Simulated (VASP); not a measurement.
The system is Sb.

```
CELL_PARAMETERS angstrom
-1.89413 1.89413 1.89413
1.89413 -1.89413 1.89413
1.89413 1.89413 -1.89413
ATOMIC_POSITIONS crystal
Sb 0.00000 0.00000 0.00000
```

This isn't the form of Sb at room conditions, which is rhombohedral.

| Item | Value |
| --- | --- |
| Program | VASP 6.6.1 |
| Task | relaxation of cell and atoms |
| Functional | BLYP |
| Potentials or basis | VASP PAW PBE potentials, release 64 (Sb) |
| Cutoff | 500 eV |
| k mesh | 12 × 12 × 12 |
| Occupations | fermi-dirac, width 0.1 eV |
| Spin | no spin polarisation |

At the start: pressure 5.8 GPa; volume 27.18 Å³/atom.

**Question.** How do energy, volume and symmetry change on relaxing?

**Answer.** Over 3 steps the energy falls by 47.2 meV/atom and the volume is 30.02 Å³/atom (+10.4 %); space group Im-3m (No. 229, to 0.1 Å) before and after.

The path:
```csv
step,energy change (eV),largest force (eV/Å),pressure (GPa),volume (Å³)
1,0.0000,0.0000,5.83,27.18
2,-0.0403,0.0000,-1.71,31.26
3,-0.0472,0.0000,0.01,30.02
```

Final structure:
```yaml
crystal:
  lattice:
    - [-1.95777, 1.95777, 1.95777]
    - [1.95777, -1.95777, 1.95777]
    - [1.95777, 1.95777, -1.95777]
  atoms:
    - { symbol: Sb, position: [0.00000, 0.00000, 0.00000] }
```

Caveat: the PAW data sets were made with another functional, which shifts forces and pressure a little; an odd number of electrons without spin polarisation forces a metal; a magnetic or distorted state may lie lower.

The BLYP cell relaxation behind this took 48 s (wall time) on one MPI rank of Intel Xeon 8259CL. The command was `mpirun -np 1 vasp_std > vasp.out`. The host was shared with other jobs.
